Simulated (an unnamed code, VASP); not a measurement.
Na2Cl in VASP and in the unnamed code

The input INCAR:

```
SYSTEM = Na2Cl
PREC = Accurate ; ENCUT = 520
EDIFF = 1E-6 ; ISMEAR = 0
SIGMA = 0.1 ; LREAL = .FALSE.
LASPH = .TRUE. ; NELM = 60
ALGO = Normal ; ISIF = 2
LWAVE = .FALSE. ; LCHARG = .TRUE.
GGA = PS ; LELF = .TRUE.
LVHAR = .TRUE. ; NBANDS = 30
```

KPOINTS

```
Automatic mesh
0
G
  10 10 4
  0 0 0
```

File POSCAR:

```
Na2Cl
1.0
    3.3584050681      0.0000000000      0.0000000000
    0.0000000000      3.5160464491      0.0000000000
    0.0000000000      0.0000000000     12.8455588117
Na Cl
4 2
Direct
    0.0000000000      0.0000000000      0.2227953630
    0.0000000000      0.0000000000      0.7772046370
    0.0000000000      0.0000000000      0.5000000000
    0.5000000000      0.5000000000      0.0000000000
    0.5000000000      0.5000000000      0.3587853358
    0.5000000000      0.5000000000      0.6412146642
```

Input for the unnamed code:

```yaml
crystal:
  lattice:
    - [3.3584050681, 0.0, 0.0]
    - [0.0, 3.5160464491, 0.0]
    - [0.0, 0.0, 12.8455588117]
  atoms:
    - { symbol: Na, position: [0.0, 0.0, 0.222795363] }
    - { symbol: Na, position: [0.0, 0.0, 0.777204637] }
    - { symbol: Na, position: [0.0, 0.0, 0.5] }
    - { symbol: Na, position: [0.5, 0.5, 0.0] }
    - { symbol: Cl, position: [0.5, 0.5, 0.3587853358] }
    - { symbol: Cl, position: [0.5, 0.5, 0.6412146642] }
basis:
  ecutwfc: 420
kpoints:
  mp_grid: { grid: [10, 10, 4] }
hamiltonian:
  xc: pbesol
scf:
  occupations: { method: gaussian, width: 0.1 }
output:
  forces: true
  stress: true
  eigenvalues: true
```

Alike in both runs: task single point; functional PBEsol; k mesh 10 × 10 × 4; occupations gaussian, width 0.1 eV; no spin polarisation.

|  | VASP | unnamed code |
| --- | --- | --- |
| version | VASP 6.6.1 | unnamed code |
| potentials or method | VASP PAW PBE potentials, release 64 (Na_pv, Cl) | scalar-relativistic, plane waves, PAW |
| plane-wave cutoff (eV) | 520 | 420 |
| valence electrons in the cell | 42 | 50 |

VASP gave:

```
gap on the k mesh at the Fermi level (eV)                     : none
pressure (GPa)                                                : 0.1
traceless stress, the component that is largest in VASP (GPa) : 1.65
rms of the force components (eV/Å)                            : 0.096
```

**Question.** What did the unnamed code give for the same quantities?

**Answer.** gap on the k mesh at the Fermi level (eV): none; pressure (GPa): 0.1; traceless stress, the component that is largest in VASP (GPa): 1.64; rms of the force components (eV/Å): 0.097.

VASP's potentials were made for PBE, not for PBEsol. Atom by atom the forces differ by 0.001 eV/Å (rms over components). A gap of «none» marks a metal or a gap that the smearing closes. VASP's potentials hold 42 valence electrons a cell and the unnamed code's 50, so a difference there can come from the potentials and not from the codes.
